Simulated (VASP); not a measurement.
Set up this calculation in VASP 6.6.1, as the native input.

| Quantity | Value |
| --- | --- |
| Task | single point |
| Functional | LDA |
| Potentials or basis | VASP PAW LDA potentials, release 64 (Be, C) |
| Cutoff | 520 eV |
| k mesh | 5 × 6 × 4 |
| Occupations | gaussian, width 0.1 eV |
| Spin | no spin polarisation |
| Dipole correction | no |
| Further INCAR settings | LREAL = Auto; ALGO = Normal; EDIFF = 1e-06; NBANDS = 32 |

The structure of Be16C (a cell with a defect) lies in POSCAR:

```
Be16C
1.0
   -2.2900000000     -3.9663960000      0.0000000000
    3.4350000000     -1.9831980000      0.0000000000
    0.0000000000      0.0000000000      7.1768600000
Be C
16 1
Direct
    0.7170992736      0.4972737516     -0.0140084940
    0.5149017016      0.2902186017      0.2567741324
    0.7450969077      0.4952282150      0.5014995416
    0.4860894186      0.3232203111      0.7443983859
    0.4996574710      0.0198601480     -0.0034892697
    0.2614784879      0.8263344213      0.2481999092
    0.4974833100     -0.0091427133      0.5036471382
    0.2507409321      0.8329769241      0.7517359960
    0.2871169080      0.4820954059      0.0049580179
    0.0102387316      0.3635341180      0.2604920536
    0.2534141945      0.4974621559      0.5056460625
   -0.0091820061      0.3385549362      0.7417005487
   -0.0044936941      0.0402752374     -0.0084713928
    0.7403407819      0.8150760962      0.2445555577
   -0.0009213201      0.0037400806      0.5033233197
    0.7374677239      0.8410899819      0.7433555900
    0.0014306941      0.6697986287      0.0984561493
```

These files were run (other wordings do the same):

INCAR

```
SYSTEM = Be16C
PREC = Accurate
ENCUT = 520
EDIFF = 1E-6
ISMEAR = 0
SIGMA = 0.1
LREAL = Auto
LASPH = .True.
NELM = 60
ALGO = Normal
ISIF = 2
LWAVE = .False.
LCHARG = .True.
LELF = .True.
LVHAR = .True.
NBANDS = 32
```

KPOINTS

```
Automatic mesh
0
Gamma
  5 6 4
  0 0 0
```

Potentials or basis: VASP PAW LDA potentials, release 64 (Be, C).

Run with:

```console
$ cat potpaw_LDA.64/Be/POTCAR potpaw_LDA.64/C/POTCAR > POTCAR
$ mpirun -np 1 vasp_std > vasp.out
```

It gave:

```
Pressure               : 3.2 GPa
Largest force          : 0.934 eV/Å
Band gap on the k mesh : zero (bands 18 and 19 overlap by 0.99 eV)
```

Wall time 2.9 min on 1 thread of Intel(R) Xeon(R) 6975P-C (Granite Rapids), on a shared host, peak memory 0.28 GiB.
